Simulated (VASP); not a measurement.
# Al: single point with r2SCAN

Al:

```
CELL_PARAMETERS angstrom
0.00000 2.19874 1.71502
2.19874 0.00000 1.71502
2.19874 2.19874 0.00000
ATOMIC_POSITIONS crystal
Al 0.00000 0.00000 0.00000
```

This cell differs from its parent crystal: ratio of the length along z to the lengths across it x 0.78, volume and fractional coordinates fixed.

```yaml
Program: VASP 6.6.1
Task: single point
Functional: r2SCAN
Potentials_or_basis: VASP PAW PBE potentials, release 64 (Al)
Cutoff: 520 eV
k_mesh: 22 × 22 × 22
Occupations: gaussian, width 0.2 eV
Spin: no spin polarisation
```

- Pressure: -2.2 GPa
- Band gap on the k mesh: zero (an odd number of electrons rules out a gap without spin polarisation)

Stress tensor (GPa, compression positive):
```
-3.80  0.00  0.00
 0.00 -3.80  0.00
 0.00  0.00  0.94
```

Levels at points of the mesh, in eV from the Fermi level:
```csv
k point,band 1,band 2,band 3,band 4,band 5
"(0.00, 0.00, 0.00)",-11.81,13.38,13.38,15.28,15.71
"(0.50, 0.00, 0.00)",-4.83,-4.25,9.48,9.55,11.48
"(0.50, 0.50, 0.00)",0.21,1.94,3.02,3.02,3.61
"(0.50, 0.00, 0.50)",-4.30,-3.35,7.39,7.62,9.04
```

Run time: 4.6 min on 1 thread of AMD EPYC 9R45 96-Core Processor (Zen 5), with other jobs on the host, peak memory 0.18 GiB.

Caveat: the PAW data sets were made with another functional, which shifts forces and pressure a little.
